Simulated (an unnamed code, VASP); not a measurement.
# Li: VASP beside the unnamed code

```
CELL_PARAMETERS angstrom
2.95141 0.00000 0.00000
-1.47570 2.55599 0.00000
0.00000 0.00000 9.68258
ATOMIC_POSITIONS crystal
Li 0.00000 0.00000 0.00000
Li 0.33333 0.66667 0.75000
Li 0.00000 0.00000 0.50000
Li 0.66667 0.33333 0.25000
```

Alike in both runs: functional PBE; dispersion D3(BJ); k mesh 18 × 18 × 6; occupations gaussian, width 0.1 eV; no spin polarisation.

The unnamed code relaxed the structure, and its values are those at the end. VASP's run is a single point on that final structure, the one shown.

|  | VASP | unnamed code |
| --- | --- | --- |
| version | VASP 6.6.1 | unnamed code |
| potentials or method | VASP PAW PBE potentials, release 64 (Li_sv) | scalar-relativistic, plane waves, PAW |
| plane-wave cutoff (eV) | 750 | 420 |
| valence electrons in the cell | 12 | 12 |

VASP gave:

| Property | Result |
| --- | --- |
| gap on the k mesh at the Fermi level (eV) | none |
| pressure (GPa) | -0.2 |

Q: Estimate the unnamed code's values.

A: gap on the k mesh at the Fermi level (eV): none; pressure (GPa): 0.0.

A gap of «none» marks a metal or a gap that the smearing closes.

Time and hardware:

|  | VASP | unnamed code |
| --- | --- | --- |
| wall time | not given | 24 s |
| run on | 1 core | 1 thread |
| processor | Intel Xeon 8259CL | Arm Neoverse V1 |
| launch command | `mpirun -np 1 vasp_std > vasp.out` | `dft run input.yaml --threads 1 --pin off --max-ram 2560MiB --backend cpu --events-out ev --progress --plain --runs-dir out` |

Each run was timed once on a shared host, so it is rough. The unnamed code's time covers its whole relaxation, of 4 steps. The unnamed code was a development build. These times show the scale of the cost.
